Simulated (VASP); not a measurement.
Runs of VASP 6.6.1 on MgO (rocksalt type). The structure is that of space group Fm-3m (No. 225), or close to it. The cells are those of the table. 

| potentials or basis | cell | cutoff (eV) | gap on the mesh (eV) | pressure (GPa) |
| --- | --- | --- | --- | --- |
| VASP PAW PBE potentials, release 64 (Mg_sv, O) | a = 2.973 Å, angles 60.0°, 2 atoms | 920 | (b) | (a) |
| VASP PAW PBE potentials, release 64 (Mg, O) | a = 2.849 Å, angles 60.0°, 2 atoms | 660 | 7.08 | 26.3 |
| VASP PAW PBE potentials, release 64 (Mg, O) | a = 2.760 Å, angles 60.0°, 2 atoms | 660 | (c) | 57.7 |
| VASP PAW PBE potentials, release 64 (Mg, O) | a = 2.973 Å, angles 60.0°, 2 atoms | 660 | 5.67 | -1.4 |
| VASP PAW PBE potentials, release 64 (Mg, O) | a = 2.562 Å, angles 60.0°, 2 atoms | 660 | 10.21 | 188.1 |

Alike in all rows: task single point; level r2SCAN; no spin polarisation; k mesh 15 × 15 × 15; smearing fermi-dirac 0.05 eV.

Q: Fill in the values left out.

A: (a) 0.5; (b) 5.70; (c) 8.28.

Caveats: the PAW data sets were made with another functional, which shifts forces and pressure a little; an odd mesh through Γ misses points on the zone boundary, where band edges can lie; the cell stands under pressure (at least some runs).

The runs don't all hold the same shells in valence.

Timing: 5 timed runs behind this (r2SCAN single point; inputs of 2 atoms) took 87 s to 3.9 min of wall time each (median 93 s), on one MPI rank of various AMD EPYC and Intel Xeon processors. Launch command: `mpirun -np 1 vasp_std > vasp.out`. The hosts were shared with other jobs, which can slow a run.
